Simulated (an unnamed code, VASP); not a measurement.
# Two plane-wave programs on AlCrC4N4

```
Al Cr C N
1.0
     5.94813    0.00000    0.00000
     0.00000    5.94813    0.00000
     0.00000    0.00000    5.94813
Al Cr C N
1 1 4 4
Cartesian
  0.0000 0.0000 0.0000
  2.9741 2.9741 2.9741
  1.1349 1.1349 1.1349
  1.1349 4.8132 4.8132
  4.8132 1.1349 4.8132
  4.8132 4.8132 1.1349
  1.8111 1.8111 1.8111
  1.8111 4.1370 4.1370
  4.1370 1.8111 4.1370
  4.1370 4.1370 1.8111
```

Alike in both runs: functional PBE; k mesh 4 × 4 × 4; occupations gaussian, width 0.1 eV; collinear spin.

The unnamed code relaxed the structure, and its values are those at the end. VASP's run is a single point on that final structure, the one shown.

```csv
,VASP,unnamed code
version,VASP 6.6.1,unnamed code
potentials or method,"VASP PAW PBE potentials, release 64 (Al, Cr_pv, C, N)","scalar-relativistic, plane waves, PAW"
plane-wave cutoff (eV),520,420
valence electrons in the cell,51,53
```

The unnamed code gave:

```
pressure (GPa)                                                : 0.2
rms of the force components (eV/Å)                            : 0.002
net moment per atom (μB)                                      : 0.50
size of the moment on the site where the two differ most (μB) : 3.00
```

**Question.** Which values does VASP return?

**Answer.** Pressure (GPa): -2.5; rms of the force components (eV/Å): 0.854; net moment per atom (μB): 0.08; size of the moment on the site where the two differ most (μB): 0.66.

The net moments are unlike, so the other rows may belong to different states. Site moments also hang on the region over which each program counts them. VASP's potentials hold 51 valence electrons a cell and the unnamed code's 53, so a difference there can come from the potentials and not from the codes.

Noted on VASP's run: the standard files for N, O and F lose accuracy on very short bonds.

Run times:

|  | unnamed code | VASP |
| --- | --- | --- |
| wall time | 37 s | not given |
| run on | 1 thread | 1 core |
| processor | Intel Xeon 6975P-C (Granite Rapids) | Intel Xeon 8259CL |
| launch command | `dft run input.yaml --threads 1 --pin off --max-ram 2560MiB --backend cpu --events-out ev --progress --plain --runs-dir out` | `mpirun -np 1 vasp_std > vasp.out` |

Each time is that of a single run on a host shared with other jobs, which can slow it. The unnamed code's time covers its whole relaxation, of 5 steps. The unnamed code was a development build.
